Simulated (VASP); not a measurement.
# C (a cell with a defect) in VASP: notebook, part 2 of 2

VASP 6.6.1. The steps go on from the part before.

**3. Single point, PBE**

Contents of INCAR:

```
SYSTEM = C
PREC     = Accurate       ! precision mode
ENCUT    = 520            ! plane-wave cutoff, eV
EDIFF    = 1E-7           ! SCF threshold, eV
ISMEAR   = 0              ! smearing method
SIGMA    = 0.05           ! smearing width, eV
LREAL    = Auto         
LASPH    = .True.         ! aspherical terms in the spheres
NELM     = 80             ! most SCF steps
ALGO     = Normal         ! electronic algorithm
ISIF     = 2              ! what is computed and relaxed
LWAVE    = .False.        ! write WAVECAR
LCHARG   = .False.        ! write CHGCAR
GGA      = PE             ! functional
NBANDS   = 43             ! bands
```

Contents of KPOINTS:

```
Automatic mesh
0
Gamma
  6 6 6
  0 0 0
```

Contents of POSCAR:

```
C
1.0
    3.5715485858      0.0000000000     -3.5715485858
    0.0000000000      3.5715485858     -3.5715485858
    3.5715485858      3.5715485858      0.0000000000
C
15
Direct
    0.2500000000      0.2500000000      0.2500000000
    0.2500000000      0.7500000000      0.7500000000
    0.2500000000      0.7500000000      0.2500000000
    0.7500000000      0.2500000000      0.7500000000
    0.7500000000      0.2500000000      0.2500000000
    0.7500000000      0.7500000000      0.7500000000
    0.7500000000      0.7500000000      0.2500000000
    0.1250000000      0.1250000000      0.1250000000
    0.1250000000      0.1250000000      0.6250000000
    0.1250000000      0.6250000000      0.1250000000
    0.2762709642      0.5312500000      0.5962395179
    0.6250000000      0.1250000000      0.1250000000
    0.6250000000      0.1250000000      0.6250000000
    0.6250000000      0.6250000000      0.1250000000
    0.6250000000      0.6250000000      0.6250000000
```

Potentials or basis: VASP PAW PBE potentials, release 64 (C).

On the command line:

```sh
> cat potpaw_PBE.64/C/POTCAR > POTCAR
> mpirun -np 1 vasp_std > vasp.out
```

OUTCAR:

```text
SYSTEM = C
   PREC = Accurate
   ENCUT = 520
   EDIFF = 1E-7
   ISMEAR = 0
   LREAL = Auto
   LASPH = .True.
   NELM = 80
   ISIF = 2
   GGA = PE

 ion  position               nearest neighbor table
   1  0.250  0.250  0.250-   8 1.55   9 1.55  10 1.55  12 1.55
   2  0.250  0.750  0.750-   9 1.55  10 1.55  15 1.55  11 1.57
   3  0.250  0.750  0.250-   8 1.55  10 1.55  14 1.55  11 1.57
   4  0.750  0.250  0.750-   9 1.55  12 1.55  13 1.55  15 1.55
   5  0.750  0.250  0.250-   8 1.55  12 1.55  13 1.55  14 1.55
   6  0.750  0.750  0.750-  13 1.55  14 1.55  15 1.55
   7  0.750  0.750  0.250-  10 1.55  12 1.55  14 1.55  15 1.55
   8  0.125  0.125  0.125-   1 1.55   3 1.55   5 1.55
   9  0.125  0.125  0.625-   1 1.55   2 1.55   4 1.55
  10  0.125  0.625  0.125-   1 1.55   2 1.55   3 1.55   7 1.55
  11  0.276  0.531  0.596-   2 1.57   3 1.57  13 1.92
  12  0.625  0.125  0.125-   1 1.55   4 1.55   5 1.55   7 1.55
  13  0.625  0.125  0.625-   4 1.55   5 1.55   6 1.55  11 1.92
  14  0.625  0.625  0.125-   3 1.55   5 1.55   6 1.55   7 1.55
  15  0.625  0.625  0.625-   2 1.55   4 1.55   6 1.55   7 1.55

[... 1304 lines left out ...]
  Direction    XX          YY          ZZ          XY          YZ          ZX
  --------------------------------------------------------------------------------------
  -------------------------------------------------------------------------------------
  Total       -6.5641882     -6.5641882      6.2626641      5.0593675      6.9690697     -6.9690686
  in kB     -115.4228852   -115.4228852    110.1209680     88.9625299    122.5422095   -122.5421897
  external PRESSURE =     -40.2416008 kB  Pullay stress =       0.0000000 kB

 VOLUME and BASIS-vectors are now :
 -----------------------------------------------------------------------------
  energy-cutoff  :      520.00
  volume of cell :       91.12
      direct lattice vectors                 reciprocal lattice vectors
     3.571548586  0.000000000 -3.571548586     0.139995296 -0.139995296 -0.139995296
     0.000000000  3.571548586 -3.571548586    -0.139995296  0.139995296 -0.139995296
     3.571548586  3.571548586  0.000000000     0.139995296  0.139995296  0.139995296

 POSITION                                       TOTAL-FORCE (eV/Angst)
 -----------------------------------------------------------------------------------
      1.78577      1.78577     -1.78577        -0.034531      0.034531     -0.979122
      3.57155      5.35732     -3.57155         1.850235     -0.722554     -0.924081
      1.78577      3.57155     -3.57155         0.722554     -1.850235     -0.924081
      5.35732      3.57155     -3.57155         0.995657      0.196604     -0.842017
      3.57155      1.78577     -3.57155        -0.196604     -0.995657     -0.842017
      5.35732      5.35732     -5.35732        -1.344305      1.344305      1.924323
      3.57155      3.57155     -5.35732        -0.055283      0.055283     -0.160469
      0.89289      0.89289     -0.89289         2.052392      1.863181      3.039516
      2.67866      2.67866     -0.89289        -1.863181     -2.052392      3.039516
      0.89289      2.67866     -2.67866         0.150809     -0.150809      0.322768
      3.11621      4.02688     -2.88410        -4.476594      4.476594      3.156300
      2.67866      0.89289     -2.67866        -0.033054      0.033054      0.121743
      4.46444      2.67866     -2.67866         0.598010     -0.598010     -3.090758
      2.67866      2.67866     -4.46444        -0.332724     -1.966619     -1.920811
      4.46444      4.46444     -4.46444         1.966619      0.332724     -1.920811
 -----------------------------------------------------------------------------------
    total drift:                               -0.002122      0.002122      0.001748

  FREE ENERGIE OF THE ION-ELECTRON SYSTEM (eV)
  ---------------------------------------------------
  free  energy   TOTEN  =      -126.8823827976 eV

  energy  without entropy=     -126.8796414734  energy(sigma->0) =     -126.88101214
```

stdout:

```text
POSCAR found type information on POSCAR C
 POSCAR found :  1 types and      15 ions
 scaLAPACK will be used
 LDA part: xc-table for (Slater+PW92), standard interpolation
 POSCAR, INCAR and KPOINTS ok, starting setup
 FFT: planning ... GRIDC
 FFT: planning ... GRID_SOFT
 FFT: planning ... GRID
 WAVECAR not read
 entering main loop
```

Wall time 6.7 min (1 thread of Intel Xeon 6975P-C (Granite Rapids), shared host); peak memory 0.31 GiB.

What came out:

| Item | Value |
| --- | --- |
| Free energy | -126.8824 eV |
| Pressure | -4.0 GPa |
| Largest force | 7.074 eV/Å |
| Band gap on the k mesh | zero (bands 30 and 31 overlap by 1.34 eV) |

Forces on the atoms (eV/Å):
```
C   -0.035  0.035 -0.979
C    1.850 -0.723 -0.924
C    0.723 -1.850 -0.924
C    0.996  0.197 -0.842
C   -0.197 -0.996 -0.842
C   -1.344  1.344  1.924
C   -0.055  0.055 -0.160
C    2.052  1.863  3.040
C   -1.863 -2.052  3.040
C    0.151 -0.151  0.323
C   -4.477  4.477  3.156
C   -0.033  0.033  0.122
C    0.598 -0.598 -3.091
C   -0.333 -1.967 -1.921
C    1.967  0.333 -1.921
```

Caveat: the cell differs from its parent crystal (atoms taken out, atom 11 moved 0.250 of the way to it and -0.525 Å across, host rigid).

**4. Single point, PBE**

Contents of INCAR:

```
SYSTEM = C
PREC = Accurate
ENCUT = 520
EDIFF = 1E-6
ISMEAR = 0
SIGMA = 0.05
LREAL = Auto
LASPH = .TRUE.
NELM = 60
ALGO = Normal
ISIF = 2
LWAVE = .FALSE.
LCHARG = .TRUE.
GGA = PE
LELF = .TRUE.
LVHAR = .TRUE.
NBANDS = 43
```

Contents of KPOINTS:

```
regular mesh
0
G
  6 6 6
  0 0 0
```

Edit POSCAR of step 3 so:

```diff
@@ -18,3 +18,3 @@
     0.1250000000      0.6250000000      0.1250000000
-    0.2762709642      0.5312500000      0.5962395179
+    0.2450209642      0.6250000000      0.5649895179
     0.6250000000      0.1250000000      0.1250000000
```

Potentials or basis: VASP PAW PBE potentials, release 64 (C).

On the command line:

```sh
> cat potpaw_PBE.64/C/POTCAR > POTCAR
> mpirun -np 1 vasp_std > vasp.out
```

OUTCAR:

```text
SYSTEM = C
   PREC = Accurate
   ENCUT = 520
   EDIFF = 1E-6
   ISMEAR = 0
   LREAL = Auto
   LASPH = .TRUE.
   NELM = 60
   ISIF = 2
   GGA = PE

 ion  position               nearest neighbor table
   1  0.250  0.250  0.250-   8 1.55   9 1.55  10 1.55  12 1.55
   2  0.250  0.750  0.750-  11 1.38  10 1.55   9 1.55  15 1.55
   3  0.250  0.750  0.250-  11 1.38  10 1.55   8 1.55  14 1.55
   4  0.750  0.250  0.750-   9 1.55  12 1.55  13 1.55  15 1.55
   5  0.750  0.250  0.250-   8 1.55  12 1.55  13 1.55  14 1.55
   6  0.750  0.750  0.750-  13 1.55  14 1.55  15 1.55  11 2.05
   7  0.750  0.750  0.250-  10 1.55  12 1.55  14 1.55  15 1.55
   8  0.125  0.125  0.125-   1 1.55   3 1.55   5 1.55
   9  0.125  0.125  0.625-   1 1.55   2 1.55   4 1.55
  10  0.125  0.625  0.125-   1 1.55   2 1.55   3 1.55   7 1.55
  11  0.245  0.625  0.565-   2 1.38   3 1.38   6 2.05
  12  0.625  0.125  0.125-   1 1.55   4 1.55   5 1.55   7 1.55
  13  0.625  0.125  0.625-   4 1.55   5 1.55   6 1.55
  14  0.625  0.625  0.125-   3 1.55   5 1.55   6 1.55   7 1.55
  15  0.625  0.625  0.625-   2 1.55   4 1.55   6 1.55   7 1.55

  LATTYP: Found a face centered cubic cell.
 ALAT       =     7.1430971716

  Lattice vectors:

 A1 = (   3.5715485858,   0.0000000000,  -3.5715485858)
 A2 = (   0.0000000000,   3.5715485858,  -3.5715485858)
 A3 = (   3.5715485858,   3.5715485858,   0.0000000000)

Analysis of symmetry for initial positions (statically):
=====================================================================
 Subroutine PRICEL returns:
 Original cell was already a primitive cell.

 Routine SETGRP: Setting up the symmetry group for a
 face centered cubic supercell.

 Subroutine GETGRP returns: Found  2 space group operations
 (whereof  2 operations were pure point group operations)
 out of a pool of 48 trial point group operations.

The static configuration has the point symmetry C_1h.

Analysis of symmetry for dynamics (positions and initial velocities):
=====================================================================
 Subroutine PRICEL returns:
 Original cell was already a primitive cell.

 Routine SETGRP: Setting up the symmetry group for a
 face centered cubic supercell.

 Subroutine GETGRP returns: Found  2 space group operations
 (whereof  2 operations were pure point group operations)
 out of a pool of 48 trial point group operations.

The dynamic configuration has the point symmetry C_1h.

 Subroutine INISYM returns: Found  2 space group operations
 (whereof  2 operations are pure point group operations),
 and found     1 'primitive' translations

----------------------------------------------------------------------------------------

                                     Primitive cell

  volume of cell :      91.1171

  direct lattice vectors                    reciprocal lattice vectors
     3.571548586  0.000000000 -3.571548586     0.139995296 -0.139995296 -0.139995296
     0.000000000  3.571548586 -3.571548586    -0.139995296  0.139995296 -0.139995296
     3.571548586  3.571548586  0.000000000     0.139995296  0.139995296  0.139995296

  length of vectors
     5.050932449  5.050932449  5.050932449     0.242478965  0.242478965  0.242478965

[... 94 lines left out ...]
   NGX,Y,Z   is equivalent  to a cutoff of  13.17, 13.17, 13.17 a.u.
   NGXF,Y,Z  is equivalent  to a cutoff of  26.33, 26.33, 26.33 a.u.
 SYSTEM =  C
   PREC   = accura    normal or accurate (medium, high low for compatibility)
   ISTART =      0    job   : 0-new  1-cont  2-samecut
   ICHARG =      2    charge: 1-file 2-atom 10-const
   ISPIN  =      1    spin polarized calculation?
   LNONCOLLINEAR =      F non collinear calculations
   LSORBIT =      F    spin-orbit coupling
   LASPH  =      T    aspherical Exc in radial PAW
   ENCUT  =  520.0 eV  38.22 Ry    6.18 a.u.   9.39  9.39  9.39*2*pi/ulx,y,z
   NELM   =     60;   NELMIN=  2; NELMDL= -5     # of ELM steps
   EDIFF  = 0.1E-05   stopping-criterion for ELM
   LREAL  =      T    real-space projection
   EDIFFG = 0.1E-04   stopping-criterion for IOM
   NSW    =      0    number of steps for IOM
   IBRION =     -1    ionic relax: 0-MD 1-quasi-New 2-CG
   NFREE  =      0    steps in history (QN), initial steepest desc. (CG)
   ISIF   =      2    stress and relaxation
   ISYM   =      2    0-nonsym 1-usesym 2-fastsym
   POTIM  = 0.5000    time-step for ionic-motion
   TEBEG  =    0.0;   TEEND  =   0.0 temperature during run
   PSTRESS=    0.0 pullay stress
   NELECT =      60.0000    total number of electrons
   NUPDOWN=      -1.0000    fix difference up-down
   EMIN   =  10.00;   EMAX   =-10.00  energy-range for DOS
   EFERMI =   0.00;   METHOD = LEGACY
   ISMEAR =     0;   SIGMA  =   0.05  broadening in eV -4-tet -1-fermi 0-gaus
   EFERMI_NEDOS =   21; number of points for ismear=-14 and -15
   IALGO  =     38    algorithm
   IMIX   =      4    mixing-type and parameters
     AMIX     =   0.40;   BMIX     =  1.00
     AMIX_MAG =   1.60;   BMIX_MAG =  1.00
  volume/ion in A,a.u.               =       6.07        40.99
  Fermi-wavevector in a.u.,A,eV,Ry     =   1.424269  2.691478 27.599992  2.028542
  Thomas-Fermi vector in A             =   2.544778
   LORBIT       =      0    0 simple, 1 ext, 2 COOP (PROOUT), +10 PAW based schemes
   GGA     = PE    functional components
   LHFCALC =     F    Hartree Fock is set to
   AEXX    =    0.0000 exact exchange contribution
   IVDW    =     0    specifies the selected vdW correction
   LEPSILON=     F    determine dielectric tensor
   LRPA    =     F    only Hartree local field effects (RPA)
 non-spin polarized calculation
 Gauss-broadening in eV      SIGMA  =   0.05
  energy-cutoff  :      520.00
  volume of cell :       91.12
 maximum number of plane-waves:      2475
 NGX is ok and might be reduce to    40

 number of electron      59.9999995 magnetization

 Free energy of the ion-electron system (eV)
  ---------------------------------------------------
  ext. energy  EPLUGINS =         0.00000000
  ---------------------------------------------------
  free energy    TOTEN  =      -127.43517792 eV

  energy without entropy =     -127.43218986  energy(sigma->0) =     -127.43368389

 E-fermi :   9.5098     XC(G=0): -12.9123

 val. band max:        9.5061642458   @ k =   0.0000   0.5000   0.3333
 cond. band min:       9.5156141627   @ k =  -0.1667   0.1667   0.0000
 fundamental gap:      0.0094499168
 Fermi energy:         9.5098378273

 k-point     1 :       0.0000    0.0000    0.0000
  band No.  band energies     occupation
      1     -12.4476      2.00000
      2      -7.4659      2.00000
      3      -7.3693      2.00000
      4      -6.7125      2.00000
      5      -6.0654      2.00000
      6      -5.0347      2.00000
[... 1069 lines left out ...]
     41      17.7868      0.00000
     42      17.8201      0.00000

 [... further k-points ...]

 [bands above 42 left out]

------------------------ aborting loop because EDIFF is reached ----------------------------------------

  FORCE on cell =-STRESS in cart. coord.  units (eV):
  Direction    XX          YY          ZZ          XY          YZ          ZX
  --------------------------------------------------------------------------------------
  -------------------------------------------------------------------------------------
  Total       -1.3767600     -1.3767600      8.0196552      3.4394846      1.8196287     -1.8196272
  in kB      -24.2085697    -24.2085697    141.0154171     60.4789531     31.9958511    -31.9958251
  external PRESSURE =      30.8660926 kB  Pullay stress =       0.0000000 kB

 VOLUME and BASIS-vectors are now :
 -----------------------------------------------------------------------------
  energy-cutoff  :      520.00
  volume of cell :       91.12
      direct lattice vectors                 reciprocal lattice vectors
     3.571548586  0.000000000 -3.571548586     0.139995296 -0.139995296 -0.139995296
     0.000000000  3.571548586 -3.571548586    -0.139995296  0.139995296 -0.139995296
     3.571548586  3.571548586  0.000000000     0.139995296  0.139995296  0.139995296

 POSITION                                       TOTAL-FORCE (eV/Angst)
 -----------------------------------------------------------------------------------
      1.78577      1.78577     -1.78577         0.068218     -0.068218     -0.795622
      3.57155      5.35732     -3.57155         2.239622      1.618453     -3.145450
      1.78577      3.57155     -3.57155        -1.618453     -2.239622     -3.145450
      5.35732      3.57155     -3.57155         0.361006      0.390343     -0.236313
      3.57155      1.78577     -3.57155        -0.390343     -0.361006     -0.236313
      5.35732      5.35732     -5.35732        -1.109337      1.109337      0.442220
      3.57155      3.57155     -5.35732         0.004645     -0.004645     -0.208786
      0.89289      0.89289     -0.89289         1.054169      1.377692      2.051665
      2.67866      2.67866     -0.89289        -1.377692     -1.054169      2.051665
      0.89289      2.67866     -2.67866         0.069863     -0.069863      0.984870
      2.89299      4.25011     -3.10732        -3.108971      3.108971      8.283570
      2.67866      0.89289     -2.67866        -0.039275      0.039275     -0.019540
      4.46444      2.67866     -2.67866         1.635296     -1.635296     -1.964784
      2.67866      2.67866     -4.46444        -0.142601     -2.353853     -2.030866
      4.46444      4.46444     -4.46444         2.353853      0.142601     -2.030866
 -----------------------------------------------------------------------------------
    total drift:                                0.000226     -0.000226      0.001913

  FREE ENERGIE OF THE ION-ELECTRON SYSTEM (eV)
  ---------------------------------------------------
  free  energy   TOTEN  =      -127.4351779174 eV

  energy  without entropy=     -127.4321898609  energy(sigma->0) =     -127.43368389
```

It took 5.3 min on 1 thread of Intel Xeon 6975P-C (Granite Rapids), shared host; peak memory 0.32 GiB.

What came out:

```yaml
Free_energy: -127.4352 eV
Pressure: 3.1 GPa
Largest_force: 9.378 eV/Å
Band_gap_on_the_k_mesh: zero (bands 30 and 31 overlap by 1.33 eV)
```

Forces in eV/Å, atoms in the order of the input:
```
C    0.068 -0.068 -0.796
C    2.240  1.618 -3.145
C   -1.618 -2.240 -3.145
C    0.361  0.390 -0.236
C   -0.390 -0.361 -0.236
C   -1.109  1.109  0.442
C    0.005 -0.005 -0.209
C    1.054  1.378  2.052
C   -1.378 -1.054  2.052
C    0.070 -0.070  0.985
C   -3.109  3.109  8.284
C   -0.039  0.039 -0.020
C    1.635 -1.635 -1.965
C   -0.143 -2.354 -2.031
C    2.354  0.143 -2.031
```

Caveat: the cell differs from its parent crystal (atoms taken out, atom 11 moved 0.000 of the way to it and -0.525 Å across, host rigid).

**5. Single point, PBE**

Contents of INCAR:

```
SYSTEM = C
PREC = Accurate
ENCUT = 1000
EDIFF = 1E-6
ISMEAR = 0
SIGMA = 0.05
LREAL = Auto
LASPH = .True.
NELM = 120
ALGO = Normal
ISIF = 2
LWAVE = .False.
LCHARG = .True.
GGA = PE
LELF = .True.
LVHAR = .True.
NBANDS = 43
GGA_COMPAT = .False.
```

Contents of KPOINTS:

```
regular mesh
0
Gamma
  6 6 6
  0 0 0
```

Edit POSCAR of step 4 so:

```diff
@@ -18,3 +18,3 @@
     0.1250000000      0.6250000000      0.1250000000
-    0.2450209642      0.6250000000      0.5649895179
+    0.0293610239      0.6718750000      0.6493819881
     0.6250000000      0.1250000000      0.1250000000
```

Potentials or basis: VASP PAW PBE potentials, release 64 (C_h).

On the command line:

```sh
> cat potpaw_PBE.64/C_h/POTCAR > POTCAR
> mpirun -np 1 vasp_std > vasp.out
```

It took 18 min on 1 thread of Intel Xeon Platinum 8488C (Sapphire Rapids), shared host; peak memory 0.65 GiB.

Results (log left out):

```
Free energy            : -127.1645 eV
Pressure               : 8.3 GPa
Largest force          : 28.149 eV/Å
Band gap on the k mesh : zero (bands 30 and 31 overlap by 1.51 eV)
```

Forces on the atoms (eV/Å):
```
C    -0.045   0.045  -0.640
C    -0.845   1.683   1.253
C    -1.683   0.845   1.253
C     0.313   0.472  -0.094
C    -0.472  -0.313  -0.094
C   -11.490  11.490  14.198
C     0.073  -0.073  -0.224
C     1.542   1.348   1.486
C    -1.348  -1.542   1.486
C     0.108  -0.108  -0.336
C    14.178 -14.178 -19.758
C    -0.061   0.061   0.049
C     0.582  -0.582  -1.678
C     0.798   1.650   1.550
C    -1.650  -0.798   1.550
```

Stress tensor (GPa, compression positive):
```
 10.32 -14.77 -11.32
-14.77  10.32  11.32
-11.32  11.32   4.26
```

Levels at points of the mesh, in eV from the Fermi level:
| k point | band 26 | band 27 | band 28 | band 29 | band 30 | band 31 | band 32 | band 33 | band 34 | band 35 |
| --- | --- | --- | --- | --- | --- | --- | --- | --- | --- | --- |
| (0.00, 0.00, 0.00) | -3.18 | -2.48 | -2.22 | -1.92 | 1.29 | 1.52 | 1.58 | 2.86 | 3.72 | 3.96 |
| (0.50, 0.00, 0.00) | -4.13 | -3.79 | -3.33 | -3.20 | -2.37 | 1.14 | 1.32 | 4.74 | 4.90 | 4.98 |
| (0.00, 0.50, 0.00) | -4.50 | -4.30 | -3.78 | -1.91 | -1.59 | 0.94 | 1.26 | 3.41 | 4.31 | 5.07 |
| (0.00, 0.00, 0.50) | -4.62 | -4.04 | -2.84 | -2.81 | -1.95 | 0.72 | 1.20 | 3.65 | 4.91 | 5.03 |
| (0.50, 0.50, 0.00) | -4.73 | -4.22 | -3.21 | -3.03 | -1.93 | 0.23 | 0.53 | 3.78 | 4.24 | 6.83 |
| (0.00, 0.50, 0.50) | -4.70 | -4.44 | -4.08 | -2.75 | -2.22 | 0.07 | 1.02 | 2.86 | 4.10 | 5.69 |

Caveat: the cell differs from its parent crystal (atoms taken out, atom 11 moved -0.125 of the way to it and +0.350 Å across, host rigid).

**6. Summary**

| potentials or basis | cell | cutoff (eV) | gap on the mesh (eV) | pressure (GPa) | largest force (eV/Å) |
| --- | --- | --- | --- | --- | --- |
| VASP PAW PBE potentials, release 64 (C) | as given, atomic positions A | 520 | none | -3.9 | 5.39 |
| VASP PAW PBE potentials, release 64 (C) | as given, atomic positions B | 520 | none | -4.0 | 7.07 |
| VASP PAW PBE potentials, release 64 (C) | as given, atomic positions C | 520 | none | 3.1 | 9.38 |
| VASP PAW PBE potentials, release 64 (C_h) | as given, atomic positions D | 1000 | none | 8.3 | 28.15 |

Alike in all rows: task single point; level PBE; no spin polarisation; k mesh 6 × 6 × 6; smearing gaussian 0.05 eV.

Total energies depend on the potentials used, so only differences within one code and one set of settings carry meaning.

The gap in the log of VASP goes by the Fermi energy; the results here count the filled bands.